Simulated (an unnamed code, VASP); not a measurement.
**In2Se in VASP and in the unnamed code**

```
In Se
1.0
    -2.92262    2.92262    4.61146
     2.92262   -2.92262    4.61146
     2.92262    2.92262   -4.61146
In Se
4 2
Direct
  0.31806 0.31806 0.00000
  0.06806 0.56806 0.50000
  0.43194 0.93194 0.50000
  0.68194 0.68194 0.00000
  0.00000 0.00000 0.00000
  0.75000 0.25000 0.50000
```

Alike in both runs: functional PBE; k mesh 6 × 6 × 6; occupations gaussian, width 0.1 eV; no spin polarisation.

The unnamed code relaxed the structure, and its values are those at the end. VASP's run is a single point on that final structure, the one shown.

|  | VASP | unnamed code |
| --- | --- | --- |
| version | VASP 6.6.1 | unnamed code |
| potentials or method | VASP PAW PBE potentials, release 64 (In_d, Se), cutoff 520 eV | scalar-relativistic, plane waves, PAW |
| valence electrons in the cell | 64 | 84 |

```csv
,VASP,unnamed code,unnamed code less VASP
gap on the k mesh at the Fermi level (eV),none,none,-
pressure (GPa),0.2,0.2,0.00
```

A gap of «none» marks a metal or a gap that the smearing closes. VASP's potentials hold 64 valence electrons a cell and the unnamed code's 84, so a difference there can come from the potentials and not from the codes.

Cost of the runs:

- unnamed code: 6.8 min of wall time on 1 thread of an Intel Xeon Platinum 8488C (Sapphire Rapids), started by `dft run input.yaml --threads 1 --pin off --max-ram 2560MiB --backend cpu --events-out ev --progress --plain --runs-dir out`.

Each time is that of a single run on a shared host, so it is rough. The unnamed code's time covers its whole relaxation, of 17 steps. The unnamed code was a development build.
